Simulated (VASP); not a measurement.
# AgW (Cmce) in VASP: single point with r2SCAN

Aim: the single point of AgW with r2SCAN.

Everything below comes from runs of VASP 6.6.1. Logs are shortened: lines on timing, memory, paths and dates and some standing lists are left out, and cuts for length are marked.

**1. The cell of the first run**

The structure is orthorhombic, space group Cmce (No. 64). Conventional cell: a = 8.021 Å, b = 11.074 Å, c = 7.656 Å, α = 90.00°, β = 90.00°, γ = 90.00°. Ag (site symmetry m) has 3 Ag at 3.37 to 4.44 Å and 6 W at 3.50 to 3.55 Å within 4.5 Å. W (site symmetry 2) has 6 Ag at 3.50 to 3.55 Å and 6 W at 4.01 to 4.72 Å within 4.8 Å.

**2. Single point, r2SCAN**

The input, POSCAR:

```
AgW
1.0
   -7.6561148500      0.0000000000      0.0000000000
    0.0000000000     -4.0102941300      5.5371385900
    0.0000000000      4.0102941300      5.5371385900
Ag W
4 4
Direct
    0.8750000000      0.8750000000      0.8750000000
    0.6250000000      0.3750000000      0.3750000000
    0.3750000000      0.6250000000      0.6250000000
    0.1250000000      0.1250000000      0.1250000000
    0.7500000000      0.8750000000      0.3750000000
    0.2500000000      0.6250000000      0.1250000000
    0.2500000000      0.1250000000      0.6250000000
    0.7500000000      0.3750000000      0.8750000000
```

The input, INCAR.step1:

```
PREC     = Accurate       # precision mode
ENCUT    = 520            # plane-wave cutoff, eV
ISMEAR   = -1             # smearing method
SIGMA    = 0.1            # smearing width, eV
LREAL    = False          # projectors in reciprocal space
LASPH    = True           # aspherical terms in the spheres
NELM     = 100            # most SCF steps
NBANDS   = 60             # bands
GGA      = PE             # functional
ALGO     = Normal         # electronic algorithm
EDIFF    = 1E-4           # SCF threshold, eV
LWAVE    = True           # write WAVECAR
LCHARG   = False          # write CHGCAR
```

The input, INCAR.step2:

```
PREC     = Accurate       # precision mode
ENCUT    = 520            # plane-wave cutoff, eV
EDIFF    = 1E-6           # SCF threshold, eV
ISMEAR   = -1             # smearing method
SIGMA    = 0.1            # smearing width, eV
LREAL    = False          # projectors in reciprocal space
LASPH    = True           # aspherical terms in the spheres
NELM     = 100            # most SCF steps
ALGO     = Normal         # electronic algorithm
ISIF     = 2              # what is computed and relaxed
LWAVE    = False          # write WAVECAR
LCHARG   = False          # write CHGCAR
METAGGA  = R2SCAN         # meta-GGA
LMIXTAU  = True         
NBANDS   = 60             # bands
ISTART   = 1
```

The input, KPOINTS:

```
regular mesh
0
Gamma
  5 5 5
```

Potentials or basis: VASP PAW PBE potentials, release 64 (Ag, W_sv).

Started as:

```bash
> cat potpaw_PBE.64/Ag/POTCAR potpaw_PBE.64/W_sv/POTCAR > POTCAR
> cp INCAR.step1 INCAR
> mpirun -np 1 vasp_std > vasp.out
> cp INCAR.step2 INCAR
> mpirun -np 1 vasp_std > vasp.out
```

OUTCAR:

```text
PREC = Accurate
   ENCUT = 520
   EDIFF = 1E-6
   ISMEAR = -1
   LREAL = False
   LASPH = True
   NELM = 100
   ISIF = 2
   METAGGA = R2SCAN
   ISTART = 1

 ion  position               nearest neighbor table
   1  0.875  0.875  0.875-   4 3.37   6 3.50   7 3.50
   2  0.625  0.375  0.375-   3 3.37   6 3.50   7 3.50
   3  0.375  0.625  0.625-   2 3.37   5 3.50   8 3.50
   4  0.125  0.125  0.125-   1 3.37   5 3.50   8 3.50
   5  0.750  0.875  0.375-   3 3.50   4 3.50
   6  0.250  0.625  0.125-   1 3.50   2 3.50
   7  0.250  0.125  0.625-   1 3.50   2 3.50
   8  0.750  0.375  0.875-   3 3.50   4 3.50

  LATTYP: Found a base centered orthorhombic cell.
 ALAT       =     8.0205882600
 B/A-ratio  =     1.3807312906
 C/A-ratio  =     0.9545577708

  Lattice vectors:

 A1 = (   0.0000000000,  -4.0102941300,  -5.5371385900)
 A2 = (   0.0000000000,  -4.0102941300,   5.5371385900)
 A3 = (  -7.6561148500,   0.0000000000,   0.0000000000)

Analysis of symmetry for initial positions (statically):
=====================================================================
 Subroutine PRICEL returns:
 Original cell was already a primitive cell.

 Routine SETGRP: Setting up the symmetry group for a
 base centered orthorhombic supercell.

 Subroutine GETGRP returns: Found  8 space group operations
 (whereof  4 operations were pure point group operations)
 out of a pool of  8 trial point group operations.

The static configuration has the point symmetry C_2h.
 The point group associated with its full space group is D_2h.

Analysis of symmetry for dynamics (positions and initial velocities):
=====================================================================
 Subroutine PRICEL returns:
 Original cell was already a primitive cell.

 Routine SETGRP: Setting up the symmetry group for a
 base centered orthorhombic supercell.

 Subroutine GETGRP returns: Found  8 space group operations
 (whereof  4 operations were pure point group operations)
 out of a pool of  8 trial point group operations.

The dynamic configuration has the point symmetry C_2h.
 The point group associated with its full space group is D_2h.

 Subroutine INISYM returns: Found  8 space group operations
 (whereof  4 operations are pure point group operations),
 and found     1 'primitive' translations

----------------------------------------------------------------------------------------

                                     Primitive cell

  volume of cell :     340.0165

  direct lattice vectors                    reciprocal lattice vectors
    -7.656114850  0.000000000  0.000000000    -0.130614551  0.000000000  0.000000000
     0.000000000 -4.010294130  5.537138590     0.000000000 -0.124679134  0.090299347
     0.000000000  4.010294130  5.537138590     0.000000000  0.124679134  0.090299347

  length of vectors
     7.656114850  6.836838653  6.836838653     0.130614551  0.153944336  0.153944336

  position of ions in fractional coordinates (direct lattice)
     0.875000000  0.875000000  0.875000000
     0.625000000  0.375000000  0.375000000
     0.375000000  0.625000000  0.625000000
     0.125000000  0.125000000  0.125000000
     0.750000000  0.875000000  0.375000000
     0.250000000  0.625000000  0.125000000
     0.250000000  0.125000000  0.625000000
     0.750000000  0.375000000  0.875000000

  ion indices of the primitive-cell ions
   primitive index   ion index
                 1           1
                 2           2
                 3           3
                 4           4
                 5           5
                 6           6
                 7           7
                 8           8

----------------------------------------------------------------------------------------

 KPOINTS: regular mesh

Automatic generation of k-mesh.
 Grid dimensions read from file:
 generate k-points for:    5    5    5

 Generating k-lattice:

  Cartesian coordinates                     Fractional coordinates (reciprocal lattice)
    -0.026122910  0.000000000  0.000000000     0.200000000  0.000000000  0.000000000
     0.000000000 -0.024935827  0.018059869     0.000000000  0.200000000 -0.000000000
     0.000000000  0.024935827  0.018059869     0.000000000 -0.000000000  0.200000000

  Length of vectors
     0.026122910  0.030788867  0.030788867

  Shift w.r.t. Gamma in fractional coordinates (k-lattice)
     0.000000000  0.000000000  0.000000000

 Subroutine IBZKPT returns following result:
 ===========================================

 Found     27 irreducible k-points:

 Following reciprocal coordinates:
            Coordinates               Weight
  0.000000  0.000000  0.000000      1.000000
  0.200000  0.000000  0.000000      2.000000
  0.400000  0.000000  0.000000      2.000000
  0.000000  0.200000 -0.000000      4.000000
  0.200000  0.200000 -0.000000      8.000000
  0.400000  0.200000 -0.000000      8.000000
[... 16 lines left out ...]
  0.200000  0.400000  0.400000      4.000000
  0.400000  0.400000  0.400000      4.000000
 [... further k-points ...]
   k-points           NKPTS =     27   k-points in BZ     NKDIM =     27   number of bands    NBANDS=     60
   number of dos      NEDOS =    301   number of ions     NIONS =      8
   total plane-waves  NPLWV = 174960
   dimension x,y,z NGX =    60 NGY =   54 NGZ =   54
   dimension x,y,z NGXF=   120 NGYF=  108 NGZF=  108
   ions per type =               4   4
   NGX,Y,Z   is equivalent  to a cutoff of  13.03, 13.13, 13.13 a.u.
   NGXF,Y,Z  is equivalent  to a cutoff of  26.06, 26.26, 26.26 a.u.
 SYSTEM =  unknown system
   PREC   = accura    normal or accurate (medium, high low for compatibility)
   ISTART =      1    job   : 0-new  1-cont  2-samecut
   ICHARG =      0    charge: 1-file 2-atom 10-const
   ISPIN  =      1    spin polarized calculation?
   LNONCOLLINEAR =      F non collinear calculations
   LSORBIT =      F    spin-orbit coupling
   LASPH  =      T    aspherical Exc in radial PAW
   ENCUT  =  520.0 eV  38.22 Ry    6.18 a.u.  14.24 12.71 12.71*2*pi/ulx,y,z
   NELM   =    100;   NELMIN=  2; NELMDL=  0     # of ELM steps
   EDIFF  = 0.1E-05   stopping-criterion for ELM
   LREAL  =      F    real-space projection
   EDIFFG = 0.1E-04   stopping-criterion for IOM
   NSW    =      0    number of steps for IOM
   IBRION =     -1    ionic relax: 0-MD 1-quasi-New 2-CG
   NFREE  =      0    steps in history (QN), initial steepest desc. (CG)
   ISIF   =      2    stress and relaxation
   ISYM   =      2    0-nonsym 1-usesym 2-fastsym
   POTIM  = 0.5000    time-step for ionic-motion
   TEBEG  =    0.0;   TEEND  =   0.0 temperature during run
   PSTRESS=    0.0 pullay stress
   NELECT =     100.0000    total number of electrons
   NUPDOWN=      -1.0000    fix difference up-down
   EMIN   =  10.00;   EMAX   =-10.00  energy-range for DOS
   EFERMI =   0.00;   METHOD = LEGACY
   ISMEAR =    -1;   SIGMA  =   0.10  broadening in eV -4-tet -1-fermi 0-gaus
   EFERMI_NEDOS =   21; number of points for ismear=-14 and -15
   IALGO  =     38    algorithm
   IMIX   =      4    mixing-type and parameters
     AMIX     =   0.40;   BMIX     =  1.00
     AMIX_MAG =   1.60;   BMIX_MAG =  1.00
  volume/ion in A,a.u.               =      42.50       286.82
  Fermi-wavevector in a.u.,A,eV,Ry     =   1.088700  2.057344 16.126540  1.185267
  Thomas-Fermi vector in A             =   2.224887
   LORBIT       =      0    0 simple, 1 ext, 2 COOP (PROOUT), +10 PAW based schemes
   METAGGA = R2SCAN    functional components
   LHFCALC =     F    Hartree Fock is set to
   AEXX    =    0.0000 exact exchange contribution
   IVDW    =     0    specifies the selected vdW correction
   LEPSILON=     F    determine dielectric tensor
   LRPA    =     F    only Hartree local field effects (RPA)
 non-spin polarized calculation
  energy-cutoff  :      520.00
  volume of cell :      340.02
 maximum number of plane-waves:      9190
 NGX is ok and might be reduce to    60

 number of electron     100.0000022 magnetization

 Free energy of the ion-electron system (eV)
  ---------------------------------------------------
  ext. energy  EPLUGINS =         0.00000000
  ---------------------------------------------------
  free energy    TOTEN  =      -252.55784080 eV

  energy without entropy =     -251.65251640  energy(sigma->0) =     -252.10517860

 E-fermi :   1.0706     XC(G=0):  -8.5926

 val. band max:        1.0698633217   @ k =   0.0000  -0.2000   0.2000
 cond. band min:       1.0752652315   @ k =   0.4000   0.4000   0.2000
 fundamental gap:      0.0054019098
 Fermi energy:         1.0706430059

 k-point     1 :       0.0000    0.0000    0.0000
  band No.  band energies     occupation
      1     -75.5912      2.00000
      2     -75.5912      2.00000
      3     -75.5910      2.00000
      4     -75.5910      2.00000
      5     -39.0892      2.00000
      6     -39.0880      2.00000
[... 52 lines left out ...]
     59       1.8308      0.00100
     60       2.2072      0.00002

 k-point     2 :       0.2000    0.0000    0.0000
  band No.  band energies     occupation
      1     -75.5912      2.00000
      2     -75.5912      2.00000
      3     -75.5910      2.00000
      4     -75.5910      2.00000
      5     -39.0891      2.00000
      6     -39.0881      2.00000
[... 52 lines left out ...]
     59       1.8080      0.00125
     60       2.1220      0.00005

 k-point     3 :       0.4000    0.0000    0.0000
  band No.  band energies     occupation
      1     -75.5912      2.00000
      2     -75.5912      2.00000
      3     -75.5910      2.00000
      4     -75.5910      2.00000
      5     -39.0888      2.00000
      6     -39.0884      2.00000
[... 1312 lines left out ...]
     59       1.7556      0.00212
     60       1.7973      0.00140

 k-point    24 :       0.4000    0.4000    0.4000
  band No.  band energies     occupation
      1     -75.5912      2.00000
      2     -75.5912      2.00000
      3     -75.5910      2.00000
      4     -75.5910      2.00000
      5     -39.0887      2.00000
      6     -39.0885      2.00000
[... 52 lines left out ...]
     59       1.6919      0.00400
     60       1.7848      0.00158

 [... further k-points ...]

------------------------ aborting loop because EDIFF is reached ----------------------------------------

  FORCE on cell =-STRESS in cart. coord.  units (eV):
  Direction    XX          YY          ZZ          XY          YZ          ZX
  --------------------------------------------------------------------------------------
  -------------------------------------------------------------------------------------
  Total      -25.8343017    -37.5914606    -28.9190688      0.0000000      0.0000000     -0.0000000
  in kB     -121.7326998   -177.1331015   -136.2682980      0.0000000      0.0000000     -0.0000000
  external PRESSURE =    -145.0446997 kB  Pullay stress =       0.0000000 kB

 VOLUME and BASIS-vectors are now :
 -----------------------------------------------------------------------------
  energy-cutoff  :      520.00
  volume of cell :      340.02
      direct lattice vectors                 reciprocal lattice vectors
    -7.656114850  0.000000000  0.000000000    -0.130614551  0.000000000  0.000000000
     0.000000000 -4.010294130  5.537138590     0.000000000 -0.124679134  0.090299347
     0.000000000  4.010294130  5.537138590     0.000000000  0.124679134  0.090299347

 POSITION                                       TOTAL-FORCE (eV/Angst)
 -----------------------------------------------------------------------------------
     -6.69910      0.00000      9.68999        -0.448133      0.000000      0.069694
     -4.78507      0.00000      4.15285         0.448133      0.000000      0.069694
     -2.87104      0.00000      6.92142        -0.448133      0.000000     -0.069694
     -0.95701      0.00000      1.38428         0.448133      0.000000     -0.069694
     -5.74209     -2.00515      6.92142         0.000000      0.000000      0.179126
     -1.91403     -2.00515      4.15285         0.000000      0.000000     -0.179126
     -1.91403      2.00515      4.15285        -0.000000      0.000000     -0.179126
     -5.74209      2.00515      6.92142        -0.000000      0.000000      0.179126
 -----------------------------------------------------------------------------------
    total drift:                                0.000000     -0.000000      0.000000

  FREE ENERGIE OF THE ION-ELECTRON SYSTEM (eV)
  ---------------------------------------------------
  free  energy   TOTEN  =      -252.5578407996 eV

  energy  without entropy=     -251.6525164022  energy(sigma->0) =     -252.10517860
```

Wall time 58 min (1 thread of Oxide Virtual Turin-like, shared host); peak memory 0.69 GiB.

Results:

```yaml
Free_energy: -252.5578 eV
Pressure: -14.5 GPa
Largest_force: 0.454 eV/Å
Band_gap_on_the_k_mesh: zero (bands 50 and 51 overlap by 0.17 eV)
```

Forces in eV/Å, atoms in the order of the input:
```
Ag  -0.448  0.000  0.070
Ag   0.448  0.000  0.070
Ag  -0.448  0.000 -0.070
Ag   0.448  0.000 -0.070
W    0.000  0.000  0.179
W    0.000  0.000 -0.179
W    0.000  0.000 -0.179
W    0.000  0.000  0.179
```

Levels at points of the mesh, in eV from the Fermi level:
```tsv
k point	band 47	band 48	band 49	band 50	band 51	band 52	band 53	band 54
(0.00, 0.00, 0.00)	-0.22	-0.09	-0.04	0.04	0.05	0.17	0.19	0.26
```

Caveat: the stress differs along the axes, from -18 to -12 GPa; the PAW data sets were made with another functional, which shifts forces and pressure a little; spin-orbit coupling is left out, which moves the levels of the heavy elements.
